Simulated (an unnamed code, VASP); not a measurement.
**Nb: VASP beside the unnamed code**

```
CELL_PARAMETERS angstrom
0.00000 2.06212 2.06212
2.06212 0.00000 2.06212
2.06212 2.06212 0.00000
ATOMIC_POSITIONS crystal
Nb 0.00000 0.00000 0.00000
```

Change from the starting cell: strain -0.025 along x and y, -0.025 along z, atoms carried along.

Alike in both runs: task single point; functional PBEsol; k mesh 20 × 20 × 20; occupations gaussian, width 0.15 eV; no spin polarisation.

```csv
,VASP,unnamed code
version,VASP 6.6.1,unnamed code
potentials or method,"VASP PAW PBE potentials, release 64 (Nb_sv)","scalar-relativistic, plane waves, PAW"
plane-wave cutoff (eV),500,420
valence electrons in the cell,13,13
```

The unnamed code gave:

| Property | Result |
| --- | --- |
| gap on the k mesh at the Fermi level (eV) | none |
| pressure (GPa) | 6.1 |

What did VASP give for the same quantities?

gap on the k mesh at the Fermi level (eV): none; pressure (GPa): 5.8.

VASP's potentials were made for PBE, not for PBEsol. A gap of «none» marks a metal or a gap that the smearing closes. The functional is the same, so the differences come from potentials, cutoffs and numerics.

Time and hardware:

|  | VASP | unnamed code |
| --- | --- | --- |
| wall time | not given | 2.6 s |
| run on | 1 core | 1 thread |
| processor | AMD EPYC 9R45 (Zen 5) | Arm Neoverse V2 |
| launch command | `mpirun -np 1 vasp_std > vasp.out` | `dft run input.yaml --threads 1 --pin off --max-ram 2560MiB --backend cpu --events-out ev --progress --plain --runs-dir out` |

Each time is that of a single run on a shared host, so it is rough. A run may also have computed things that aren't shown. The unnamed code was a development build. These times show the scale of the cost.
